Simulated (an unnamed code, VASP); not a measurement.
Two plane-wave programs on Sb

The input POSCAR:

```
Sb
1.0
    3.0810000000      0.0000000000      0.0000000000
    0.0000000000      3.0810000000      0.0000000000
    0.0000000000      0.0000000000      3.2390000000
Sb
1
Direct
    0.0000000000      0.0000000000      0.0000000000
```

Contents of INCAR.step1:

```
PREC = Accurate ; ENCUT = 520
ISMEAR = 0 ; SIGMA = 0.15
LREAL = False ; LASPH = True
NELM = 100 ; NBANDS = 8
GGA = PE ; ALGO = Normal
EDIFF = 1E-4 ; LWAVE = True
LCHARG = False
```

INCAR.step2

```
PREC = Accurate ; ENCUT = 520
EDIFF = 1E-7 ; ISMEAR = 0
SIGMA = 0.15 ; LREAL = False
LASPH = True ; NELM = 100
ALGO = Normal ; ISIF = 2
LWAVE = False ; LCHARG = False
METAGGA = R2SCAN ; LMIXTAU = True
NBANDS = 8 ; ISTART = 1
```

The input KPOINTS:

```
regular mesh
0
Gamma
  16 16 16
```

Input for the unnamed code:

```yaml
crystal:
  lattice:
    - [3.081, 0.0, 0.0]
    - [0.0, 3.081, 0.0]
    - [0.0, 0.0, 3.239]
  atoms:
    - { symbol: Sb, position: [0.0, 0.0, 0.0] }
basis:
  ecutwfc: 500
kpoints:
  mp_grid: { grid: [16, 16, 16] }
hamiltonian:
  xc: r2scan
scf:
  occupations: { method: gaussian, width: 0.15 }
output:
  forces: true
  stress: true
  eigenvalues: true
  write_density: true
  write_potential: true
  elf: true
  volumetric_format: npy
```

Change from the starting cell: strain -0.025 along x and y, +0.025 along z, atoms carried along.

Alike in both runs: task single point; functional r2SCAN; k mesh 16 × 16 × 16; occupations gaussian, width 0.15 eV; no spin polarisation.

|  | VASP | unnamed code |
| --- | --- | --- |
| version | VASP 6.6.1 | unnamed code |
| potentials or method | VASP PAW PBE potentials, release 64 (Sb) | scalar-relativistic, plane waves, PAW |
| plane-wave cutoff (eV) | 520 | 500 |
| valence electrons in the cell | 5 | 15 |

VASP gave:

* gap on the k mesh at the Fermi level (eV): none
* pressure (GPa): -2.2
* traceless stress, the component that is largest in VASP (GPa): -3.31

Task: What did the unnamed code give for the same quantities?

Result: gap on the k mesh at the Fermi level (eV): none; pressure (GPa): -2.2; traceless stress, the component that is largest in VASP (GPa): -3.30.

VASP's potentials were made for PBE, not for r2SCAN. A gap of «none» marks a metal or a gap that the smearing closes. The functional is the same, so the differences come from potentials, cutoffs and numerics. VASP's potentials hold 5 valence electrons a cell and the unnamed code's 15, so a difference there can come from the potentials and not from the codes.

Neither program's run includes spin-orbit coupling.

Time and hardware:

|  | unnamed code | VASP |
| --- | --- | --- |
| wall time | 19 s | not given |
| run on | 1 thread | 1 core |
| processor | virtual AMD Turin (Zen 5) | Intel Xeon 6975P-C (Granite Rapids) |
| launch command | `dft run input.yaml --threads 1 --pin off --max-ram 2560MiB --backend cpu --events-out ev --progress --plain --runs-dir out` | `mpirun -np 1 vasp_std > vasp.out` |

Each time is that of a single run on a shared host, so it is rough. A run may also have computed things that aren't shown. The unnamed code was a development build.
